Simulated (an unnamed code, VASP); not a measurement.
## Two plane-wave programs on Zn2CdO3

```xyz
12
Lattice="6.1053 0.0000 0.0000 -3.0527 5.2874 0.0000 0.0000 0.0000 5.7653" Properties=species:S:1:pos:R:3 pbc="T T T"
Zn    0.0000    3.5249    1.4413
Zn    3.0527    1.7625    4.3240
Zn    0.0000    0.0000    2.8827
Zn    0.0000    0.0000    0.0000
Cd    3.0527    1.7625    1.4413
Cd    0.0000    3.5249    4.3240
O     3.0527    3.8145    1.4413
O     0.0000    1.4728    4.3240
O    -1.7771    4.5509    4.3240
O     1.2755    0.7364    1.4413
O     4.8298    0.7364    1.4413
O     1.7771    4.5509    4.3240
```

Change from the starting cell: species swapped into the Na2CO3 type (P6_3/mmc, No. 194).

Alike in both runs: functional PBE; k mesh 6 × 6 × 4; occupations gaussian, width 0.1 eV; no spin polarisation.

The unnamed code relaxed the structure, and its values are those at the end. VASP's run is a single point on that final structure, the one shown.

```csv
,VASP,unnamed code
version,VASP 6.6.1,unnamed code
potentials or method,"VASP PAW PBE potentials, release 64 (Zn, Cd, O)","scalar-relativistic, plane waves, PAW"
plane-wave cutoff (eV),520,420
valence electrons in the cell,108,124
```

|  | VASP | unnamed code | unnamed code less VASP |
| --- | --- | --- | --- |
| gap on the k mesh at the Fermi level (eV) | none | none | - |
| pressure (GPa) | 0.9 | -0.1 | -0.91 |
| rms of the force components (eV/Å) | 0.057 | 0.010 | -0.0466 |

A gap of «none» marks a metal or a gap that the smearing closes. VASP's potentials hold 108 valence electrons a cell and the unnamed code's 124, so a difference there can come from the potentials and not from the codes.

Cost of the runs:

- unnamed code: 7.9 min of wall time on 1 thread of an Intel Xeon at 2.5 GHz (Skylake/Cascade Lake), started by `dft run input.yaml --threads 1 --pin off --max-ram 2560MiB --backend cpu --events-out ev --progress --plain --runs-dir out`.

Each run was timed once on a shared host, so it is rough. The unnamed code's time covers its whole relaxation, of 12 steps. The unnamed code was a development build. These times show the scale of the cost.
